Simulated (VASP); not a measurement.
# ZrO2 (Fm-3m) in VASP: notebook

Runs on ZrO2. Level: PBE. Tasks: relaxation of cell and atoms.

Program: VASP 6.6.1. These are calculated values, not measurements. Logs are shortened: lines on timing, memory, paths and dates and some standing lists are left out, and cuts for length are marked.

**1. The cell of the first run**

Symmetry: Fm-3m, No. 225, cubic system. The conventional cell has a = 5.081 Å, b = 5.081 Å, c = 5.081 Å, α = 90.00°, β = 90.00°, γ = 90.00°. Within 2.9 Å of Zr (site symmetry m-3m) lie 8 O at 2.20 Å. O (site symmetry -43m) has 4 Zr at 2.20 Å and 6 O at 2.54 Å within 2.9 Å.

**2. Relaxation of cell and atoms, PBE, target pressure 11 GPa, at which the enthalpy is minimised**

Input file INCAR:

```
SYSTEM = ZrO2
ALGO = Normal
EDIFF = 1E-7
EDIFFG = -0.001
ENCUT = 600
GGA = PE
GGA_COMPAT = .FALSE.
IBRION = 2
ISIF = 3
ISMEAR = 0
LASPH = .TRUE.
LCHARG = .FALSE.
LREAL = .FALSE.
LWAVE = .FALSE.
NELM = 120
NELMIN = 4
NSW = 80
PREC = Accurate
PSTRESS = 110.0
SIGMA = 0.01
```

Input file KPOINTS:

```
k-points
0
G
  8 8 8
  0 0 0
```

Input file POSCAR:

```
ZrO2
1.0
    0.0000000000      2.5407195303      2.5407195303
    2.5407195303      0.0000000000      2.5407195303
    2.5407195303      2.5407195303      0.0000000000
Zr O
1 2
Direct
    0.0000000000      0.0000000000      0.0000000000
    0.2500000000      0.2500000000      0.2500000000
    0.7500000000      0.7500000000      0.7500000000
```

Potentials or basis: VASP PAW PBE potentials, release 64 (Zr_sv, O).

Started as:

```sh
> cat potpaw_PBE.64/Zr_sv/POTCAR potpaw_PBE.64/O/POTCAR > POTCAR
> mpirun -np 1 vasp_std > vasp.out
```

OUTCAR:

```text
SYSTEM = ZrO2
   EDIFF = 1E-7
   EDIFFG = -0.001
   ENCUT = 600
   GGA = PE
   IBRION = 2
   ISIF = 3
   ISMEAR = 0
   LASPH = .TRUE.
   LREAL = .FALSE.
   NELM = 120
   NELMIN = 4
   NSW = 80
   PREC = Accurate
   PSTRESS = 110.0

 ion  position               nearest neighbor table
   1  0.000  0.000  0.000-   3 2.20   3 2.20   3 2.20   2 2.20   2 2.20   2 2.20   3 2.20   2 2.20

   2  0.250  0.250  0.250-   1 2.20   1 2.20   1 2.20   1 2.20
   3  0.750  0.750  0.750-   1 2.20   1 2.20   1 2.20   1 2.20

  LATTYP: Found a face centered cubic cell.
 ALAT       =     5.0814390606

  Lattice vectors:

 A1 = (   0.0000000000,   2.5407195303,   2.5407195303)
 A2 = (   2.5407195303,   0.0000000000,   2.5407195303)
 A3 = (   2.5407195303,   2.5407195303,   0.0000000000)

Analysis of symmetry for initial positions (statically):
=====================================================================
 Subroutine PRICEL returns:
 Original cell was already a primitive cell.

 Routine SETGRP: Setting up the symmetry group for a
 face centered cubic supercell.

 Subroutine GETGRP returns: Found 48 space group operations
 (whereof 48 operations were pure point group operations)
 out of a pool of 48 trial point group operations.

The static configuration has the point symmetry O_h .

Analysis of symmetry for dynamics (positions and initial velocities):
=====================================================================
 Subroutine PRICEL returns:
 Original cell was already a primitive cell.

 Routine SETGRP: Setting up the symmetry group for a
 face centered cubic supercell.

 Subroutine GETGRP returns: Found 48 space group operations
 (whereof 48 operations were pure point group operations)
 out of a pool of 48 trial point group operations.

The dynamic configuration has the point symmetry O_h .

 Subroutine INISYM returns: Found 48 space group operations
 (whereof 48 operations are pure point group operations),
 and found     1 'primitive' translations

----------------------------------------------------------------------------------------

                                     Primitive cell

  volume of cell :      32.8020

  direct lattice vectors                    reciprocal lattice vectors
     0.000000000  2.540719530  2.540719530    -0.196794646  0.196794646  0.196794646
     2.540719530  0.000000000  2.540719530     0.196794646 -0.196794646  0.196794646
     2.540719530  2.540719530  0.000000000     0.196794646  0.196794646 -0.196794646

  length of vectors
     3.593120018  3.593120018  3.593120018     0.340858325  0.340858325  0.340858325

  position of ions in fractional coordinates (direct lattice)
     0.000000000  0.000000000  0.000000000
     0.250000000  0.250000000  0.250000000
     0.750000000  0.750000000  0.750000000

  ion indices of the primitive-cell ions
   primitive index   ion index
                 1           1
                 2           2
                 3           3

----------------------------------------------------------------------------------------

 KPOINTS: k-points

Automatic generation of k-mesh.
 Grid dimensions read from file:
 generate k-points for:    8    8    8

 Generating k-lattice:

  Cartesian coordinates                     Fractional coordinates (reciprocal lattice)
    -0.024599331  0.024599331  0.024599331     0.125000000  0.000000000  0.000000000
     0.024599331 -0.024599331  0.024599331     0.000000000  0.125000000  0.000000000
     0.024599331  0.024599331 -0.024599331     0.000000000  0.000000000  0.125000000

  Length of vectors
     0.042607291  0.042607291  0.042607291

  Shift w.r.t. Gamma in fractional coordinates (k-lattice)
     0.000000000  0.000000000  0.000000000

 Subroutine IBZKPT returns following result:
 ===========================================

 Found     29 irreducible k-points:

 Following reciprocal coordinates:
            Coordinates               Weight
  0.000000  0.000000  0.000000      1.000000
  0.125000  0.000000  0.000000      8.000000
  0.250000  0.000000  0.000000      8.000000
  0.375000  0.000000  0.000000      8.000000
  0.500000  0.000000  0.000000      4.000000
  0.125000  0.125000  0.000000      6.000000
[... 16 lines left out ...]
  0.500000  0.250000  0.125000     48.000000
 -0.375000  0.250000  0.125000     24.000000
 [... further k-points ...]
   k-points           NKPTS =     29   k-points in BZ     NKDIM =     29   number of bands    NBANDS=     16
   number of dos      NEDOS =    301   number of ions     NIONS =      3
   total plane-waves  NPLWV =  27000
   dimension x,y,z NGX =    30 NGY =   30 NGZ =   30
   dimension x,y,z NGXF=    60 NGYF=   60 NGZF=   60
   ions per type =               1   2
   NGX,Y,Z   is equivalent  to a cutoff of  13.88, 13.88, 13.88 a.u.
   NGXF,Y,Z  is equivalent  to a cutoff of  27.76, 27.76, 27.76 a.u.
 SYSTEM =  ZrO2
   PREC   = accura    normal or accurate (medium, high low for compatibility)
   ISTART =      0    job   : 0-new  1-cont  2-samecut
   ICHARG =      2    charge: 1-file 2-atom 10-const
   ISPIN  =      1    spin polarized calculation?
   LNONCOLLINEAR =      F non collinear calculations
   LSORBIT =      F    spin-orbit coupling
   LASPH  =      T    aspherical Exc in radial PAW
   ENCUT  =  600.0 eV  44.10 Ry    6.64 a.u.   7.18  7.18  7.18*2*pi/ulx,y,z
   NELM   =    120;   NELMIN=  4; NELMDL= -5     # of ELM steps
   EDIFF  = 0.1E-06   stopping-criterion for ELM
   LREAL  =      F    real-space projection
   EDIFFG = -.1E-02   stopping-criterion for IOM
   NSW    =     80    number of steps for IOM
   IBRION =      2    ionic relax: 0-MD 1-quasi-New 2-CG
   NFREE  =      1    steps in history (QN), initial steepest desc. (CG)
   ISIF   =      3    stress and relaxation
   ISYM   =      2    0-nonsym 1-usesym 2-fastsym
   POTIM  = 0.5000    time-step for ionic-motion
   TEBEG  =    0.0;   TEEND  =   0.0 temperature during run
   PSTRESS=  110.0 pullay stress
   NELECT =      24.0000    total number of electrons
   NUPDOWN=      -1.0000    fix difference up-down
   EMIN   =  10.00;   EMAX   =-10.00  energy-range for DOS
   EFERMI =   0.00;   METHOD = LEGACY
   ISMEAR =     0;   SIGMA  =   0.01  broadening in eV -4-tet -1-fermi 0-gaus
   EFERMI_NEDOS =   21; number of points for ismear=-14 and -15
   IALGO  =     38    algorithm
   IMIX   =      4    mixing-type and parameters
     AMIX     =   0.40;   BMIX     =  1.00
     AMIX_MAG =   1.60;   BMIX_MAG =  1.00
  volume/ion in A,a.u.               =      10.93        73.79
  Fermi-wavevector in a.u.,A,eV,Ry     =   1.475181  2.787687 29.608424  2.176158
  Thomas-Fermi vector in A             =   2.589861
   LORBIT       =      0    0 simple, 1 ext, 2 COOP (PROOUT), +10 PAW based schemes
   GGA     = PE    functional components
   LHFCALC =     F    Hartree Fock is set to
   AEXX    =    0.0000 exact exchange contribution
   IVDW    =     0    specifies the selected vdW correction
   LEPSILON=     F    determine dielectric tensor
   LRPA    =     F    only Hartree local field effects (RPA)
 conjugate gradient relaxation of ions
 non-spin polarized calculation
 Gauss-broadening in eV      SIGMA  =   0.01
  energy-cutoff  :      600.00
  volume of cell :       32.80
 maximum number of plane-waves:      1108
 NGX is ok and might be reduce to    30
   NGX = 15   NGY = 15   NGZ = 15

--------------------------------------- Ionic step        1  -------------------------------------------

 number of electron      23.9999996 magnetization

 Free energy of the ion-electron system (eV)
  ---------------------------------------------------
  ext. energy  EPLUGINS =         0.00000000
  ---------------------------------------------------
  free energy    TOTEN  =       -28.56075246 eV

  energy without entropy =      -28.56075246  energy(sigma->0) =      -28.56075246

------------------------ aborting loop because EDIFF is reached ----------------------------------------

  FORCE on cell =-STRESS in cart. coord.  units (eV):
  Direction    XX          YY          ZZ          XY          YZ          ZX
  --------------------------------------------------------------------------------------
  -------------------------------------------------------------------------------------
  Total        1.0414512      1.0414512      1.0414512     -0.0000000      0.0000000      0.0000000
  in kB       50.8685492     50.8685492     50.8685492     -0.0000000      0.0000000      0.0000000
  external PRESSURE =     -59.1314508 kB  Pullay stress =     110.0000000 kB
[... 180 lines left out ...]
  enthalpy is  TOTEN    =       -26.3220923762 eV   P V=        2.2037212670

--------------------------------------- Ionic step        6  -------------------------------------------

 number of electron      23.9999998 magnetization

 Free energy of the ion-electron system (eV)
  ---------------------------------------------------
  ext. energy  EPLUGINS =         0.00000000
  ---------------------------------------------------
  free energy    TOTEN  =       -28.52520753 eV

  energy without entropy =      -28.52520753  energy(sigma->0) =      -28.52520753

 E-fermi :   7.6911     XC(G=0): -11.9286

 val. band max:        7.5303505813   @ k =   0.5000   0.5000   0.0000
 cond. band min:      10.9586173722   @ k =   0.0000   0.0000   0.0000
 fundamental gap:      3.4282667909
 Fermi energy:         7.6910595147

 k-point     1 :       0.0000    0.0000    0.0000
  band No.  band energies     occupation
      1     -40.4301      2.00000
      2     -18.2535      2.00000
      3     -18.2535      2.00000
      4     -18.2535      2.00000
      5     -10.7951      2.00000
      6      -8.1387      2.00000
[... 8 lines left out ...]
     15      14.3139      0.00000
     16      17.2288      0.00000
[... 420 lines left out ...]
  band No.  band energies     occupation
      1     -40.3670      2.00000
      2     -18.9207      2.00000
      3     -18.5659      2.00000
      4     -18.3766      2.00000
      5      -9.3820      2.00000
      6      -8.7035      2.00000
[... 8 lines left out ...]
     15      13.9180      0.00000
     16      15.1119      0.00000

 [... further k-points ...]

------------------------ aborting loop because EDIFF is reached ----------------------------------------

  FORCE on cell =-STRESS in cart. coord.  units (eV):
  Direction    XX          YY          ZZ          XY          YZ          ZX
  --------------------------------------------------------------------------------------
  -------------------------------------------------------------------------------------
  Total        2.2028585      2.2028585      2.2028585      0.0000000      0.0000000      0.0000000
  in kB      109.9872895    109.9872895    109.9872895      0.0000000      0.0000000      0.0000000
  external PRESSURE =      -0.0127105 kB  Pullay stress =     110.0000000 kB
[... 18 lines left out ...]
  FREE ENERGIE OF THE ION-ELECTRON SYSTEM (eV)
  ---------------------------------------------------
  free  energy   TOTEN  =       -28.5252075273 eV

  energy  without entropy=      -28.5252075273  energy(sigma->0) =      -28.52520753

  enthalpy is  TOTEN    =       -26.3220944970 eV   P V=        2.2031130302

 reached required accuracy - stopping structural energy minimisation
```

Wall time 1.7 min (1 thread of Intel Xeon 8259CL, shared host); peak memory 0.19 GiB.

What came out:

| Property | Result |
| --- | --- |
| Free energy | -28.5252 eV |
| Relaxed volume | 10.70 Å³/atom |
| Relaxed cell | a = 3.567 Å, b = 3.567 Å, c = 3.567 Å, α = 60.00°, β = 60.00°, γ = 60.00° |
| Space group after relaxing (to 0.1 Å) | Fm-3m (No. 225) |
| Energy change on relaxing (the run minimises the enthalpy) | +11.8 meV/atom |
| Ionic steps | 6 |
| Pressure after relaxing | 11.0 GPa |
| Band gap on the k mesh | 3.43 eV (least direct gap 3.89 eV) |

Step by step:
```tsv
step	energy change (eV)	largest force (eV/Å)	pressure (GPa)	volume (Å³)
1	0.0000	0.0000	5.09	32.80
2	0.1551	0.0000	22.23	30.92
3	0.0350	0.0000	10.94	32.10
4	0.0360	0.0000	11.06	32.08
5	0.0349	0.0000	10.92	32.10
6	0.0355	0.0000	11.00	32.09
```

Final structure:
```xyz
3
Lattice="0.0000 2.5222 2.5222 2.5222 0.0000 2.5222 2.5222 2.5222 0.0000" Properties=species:S:1:pos:R:3 pbc="T T T"
Zr    2.5222    0.0000    2.5222
O     1.2611    1.2611    1.2611
O     3.7833    3.7833    3.7833
```

Levels at points of the mesh, in eV from the valence-band top:
```tsv
k point	band 10	band 11	band 12	band 13	band 14	band 15
(0.00, 0.00, 0.00)	-0.54	-0.54	-0.54	3.43	3.43	6.78
(0.50, 0.00, 0.00)	-2.50	-1.66	-1.66	4.10	4.10	6.34
(0.50, 0.50, 0.00)	-1.55	-1.55	0.00	3.89	4.89	6.08
```

Caveat: the cell is relaxed towards a set pressure, so the run minimises the enthalpy, not the energy.

**3. Relaxation of cell and atoms, PBE, target pressure 5 GPa, at which the enthalpy is minimised**

This run uses another cell than the first one, of 11.16 Å³/atom.

Input file INCAR:

```
ALGO = Normal ; EDIFF = 1E-7
EDIFFG = -0.001 ; ENCUT = 600
GGA = PE ; GGA_COMPAT = False
IBRION = 2 ; ISIF = 3
ISMEAR = 0 ; LASPH = True
LCHARG = False ; LREAL = False
LWAVE = False ; NELM = 120
NELMIN = 4 ; NSW = 80
PREC = Accurate ; PSTRESS = 50.0
SIGMA = 0.01
```

Input file KPOINTS:

```
k-points
0
Gamma
  8 8 8
```

Input file POSCAR:

```
ZrO2
1.0
    0.0000000000      2.5578981966      2.5578981966
    2.5578981966      0.0000000000      2.5578981966
    2.5578981966      2.5578981966      0.0000000000
Zr O
1 2
Direct
    0.0000000000      0.0000000000      0.0000000000
    0.2500000000      0.2500000000      0.2500000000
    0.7500000000      0.7500000000      0.7500000000
```

Potentials or basis: VASP PAW PBE potentials, release 64 (Zr_sv, O).

Started as:

```sh
> cat potpaw_PBE.64/Zr_sv/POTCAR potpaw_PBE.64/O/POTCAR > POTCAR
> mpirun -np 1 vasp_std > vasp.out
```

Run time: 95 s. Hardware: 1 thread of Intel Xeon 8259CL, shared host; peak memory 0.19 GiB.

It converged, with:

| Item | Value |
| --- | --- |
| Free energy | -28.5630 eV |
| Relaxed volume | 10.94 Å³/atom |
| Relaxed cell | a = 3.593 Å, b = 3.593 Å, c = 3.593 Å, α = 60.00°, β = 60.00°, γ = 60.00° |
| Space group after relaxing (to 0.1 Å) | Fm-3m (No. 225) |
| Energy change on relaxing (the run minimises the enthalpy) | +3.4 meV/atom |
| Ionic steps | 6 |
| Pressure after relaxing | 5.0 GPa |
| Band gap on the k mesh | 3.37 eV (least direct gap 3.81 eV) |

The path:
| step | energy change (eV) | largest force (eV/Å) | pressure (GPa) | volume (Å³) |
| --- | --- | --- | --- | --- |
| 1 | 0.0000 | 0.0000 | 0.08 | 33.47 |
| 2 | 0.0648 | 0.0000 | 13.20 | 31.84 |
| 3 | 0.0102 | 0.0000 | 4.96 | 32.82 |
| 4 | 0.0106 | 0.0000 | 5.06 | 32.80 |
| 5 | 0.0100 | 0.0000 | 4.93 | 32.82 |
| 6 | 0.0103 | 0.0000 | 5.00 | 32.81 |

Final structure:
```xyz
3
Lattice="0.0000 2.5409 2.5409 2.5409 0.0000 2.5409 2.5409 2.5409 0.0000" Properties=species:S:1:pos:R:3 pbc="T T T"
Zr    0.0000    0.0000    0.0000
O     1.2705    1.2705    1.2705
O     3.8114    3.8114    3.8114
```

Levels at points of the mesh, in eV from the valence-band top:
| k point | band 9 | band 10 | band 11 | band 12 | band 13 | band 14 | band 15 | band 16 |
| --- | --- | --- | --- | --- | --- | --- | --- | --- |
| (0.00, 0.00, 0.00) | -5.26 | -0.53 | -0.53 | -0.53 | 3.37 | 3.37 | 6.62 | 9.43 |
| (0.50, 0.00, 0.00) | -2.54 | -2.48 | -1.64 | -1.64 | 4.01 | 4.01 | 6.13 | 8.51 |
| (0.50, 0.50, 0.00) | -3.15 | -1.52 | -1.52 | 0.00 | 3.81 | 4.76 | 5.87 | 7.32 |

Caveat: the cell is relaxed towards a set pressure, so the run minimises the enthalpy, not the energy. A k mesh can miss the band edges.
